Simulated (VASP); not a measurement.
**PdSeO: single point with PBE**

PdSeO, a slab with vacuum:

```
Pd O Se
1.0
     3.17126    0.00000    0.00000
    -1.58563    2.77386    0.00000
     0.00000    0.00000   29.76649
Pd O Se
1 1 1
Direct
  0.22246 0.44492 0.30805
  0.89011 0.78021 0.34282
  0.55410 0.10820 0.25618
```

This cell differs from its parent crystal: uniaxial y strain +1.0%.

```json
{"Program": "VASP 6.6.1", "Task": "single point", "Functional": "PBE", "Potentials or basis": "VASP PAW PBE potentials, release 64 (Pd, O, Se)", "Cutoff": "520 eV", "k mesh": "12 × 12 × 1", "Occupations": "fermi-dirac, width 0.02 eV", "Spin": "no spin polarisation"}
```

```yaml
Largest_force: 0.457 eV/Å
Band_gap_on_the_k_mesh: 0.25 eV (least direct gap 1.01 eV)
```

Forces on the atoms (eV/Å):
```
Pd   0.000  0.000  0.143
O    0.000  0.004  0.315
Se   0.000 -0.004 -0.457
```

Levels at points of the mesh, in eV from the valence-band top:
```
           k point  band 8  band 9  band 10  band 11  band 12  band 13  band 14  band 15
(0.00, 0.00, 0.00)   -2.79   -0.53    -0.18    -0.12     2.88     2.92     4.14     5.09
(0.50, 0.00, 0.00)   -2.40   -1.72    -1.46    -1.14     1.82     2.18     5.76     6.85
(0.00, 0.50, 0.00)   -2.40   -1.74    -1.39    -1.19     1.79     2.22     5.73     6.97
```

Wall time 5.5 min on 1 thread of Intel(R) Xeon(R) Platinum 8488C (Sapphire Rapids), with other jobs on the host, peak memory 0.51 GiB.

Caveat: the cell differs from its parent crystal (uniaxial y strain +1.0%).
